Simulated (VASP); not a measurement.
A run of VASP 6.6.1:

File INCAR:

```
SYSTEM = C
ALGO = Normal
EDIFF = 1E-7
ENCUT = 520
GGA = PE
ISIF = 2
ISMEAR = 0
IVDW = 12
LASPH = .True.
LCHARG = .True.
LELF = .True.
LREAL = .False.
LVHAR = .True.
LWAVE = .False.
NBANDS = 11
NELM = 100
PREC = Accurate
SIGMA = 0.15
```

File KPOINTS:

```
k-points
0
Gamma
  21 21 12
  0 0 0
```

File POSCAR:

```
C
1.0
    2.4235002309      0.0000000000      0.0000000000
   -1.2117501155      2.0988127660      0.0000000000
    0.0000000000      0.0000000000      3.5123178780
C
2
Direct
    0.3473884222      0.6947768445      0.0000000000
    0.6526115778      0.3052231555      0.0000000000
```

Potentials or basis: VASP PAW PBE potentials, release 64 (C).

Launch:

```console
$ cat potpaw_PBE.64/C/POTCAR > POTCAR
$ mpirun -np 1 vasp_std > vasp.out
```

Hardware: 1 thread of Intel(R) Xeon(R) Platinum 8559C (Emerald Rapids), with other jobs on the host.

Estimate the wall time of this run.

It took 72 s on 1 thread of Intel(R) Xeon(R) Platinum 8559C (Emerald Rapids) (shared host), peak memory 0.24 GiB. Counts: scf iterations 13, k points 847.
